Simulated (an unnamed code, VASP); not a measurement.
**Two plane-wave programs on Ge**

```xyz
2
Lattice="-2.5745 2.5745 1.5197 2.5745 -2.5745 1.5197 2.5745 2.5745 -1.5197" Properties=species:S:1:pos:R:3 pbc="T T T"
Ge    2.5745    0.0000    0.7598
Ge    0.0000    0.0000    1.5197
```

Change from the starting cell: strain +0.0875 x Voigt [0, 0, 1, 0, 0, 0], atoms carried along.

Alike in both runs: task single point; functional r2SCAN; k mesh 20 × 20 × 20; occupations gaussian, width 0.15 eV; no spin polarisation.

|  | VASP | unnamed code |
| --- | --- | --- |
| version | VASP 6.6.1 | unnamed code |
| potentials or method | VASP PAW PBE potentials, release 64 (Ge_d) | scalar-relativistic, plane waves, PAW |
| plane-wave cutoff (eV) | 520 | 500 |
| valence electrons in the cell | 28 | 28 |

```tsv
	VASP	unnamed code	unnamed code less VASP
gap on the k mesh at the Fermi level (eV)	none	none	-
pressure (GPa)	-4.5	-4.4	+0.14
traceless stress, the component that is largest in VASP (GPa)	-1.06	-1.06	-0.003
```

VASP's potentials were made for PBE, not for r2SCAN. A gap of «none» marks a metal or a gap that the smearing closes.

Cost of the runs:

- unnamed code: 21 s of wall time on 1 thread of an Intel Xeon 6975P-C (Granite Rapids), started by `dft run input.yaml --threads 1 --pin off --max-ram 2560MiB --backend cpu --events-out ev --progress --plain --runs-dir out`.

Each time is that of a single run on a shared host, so it is rough. A time includes anything else that the run computed. The unnamed code was a development build.
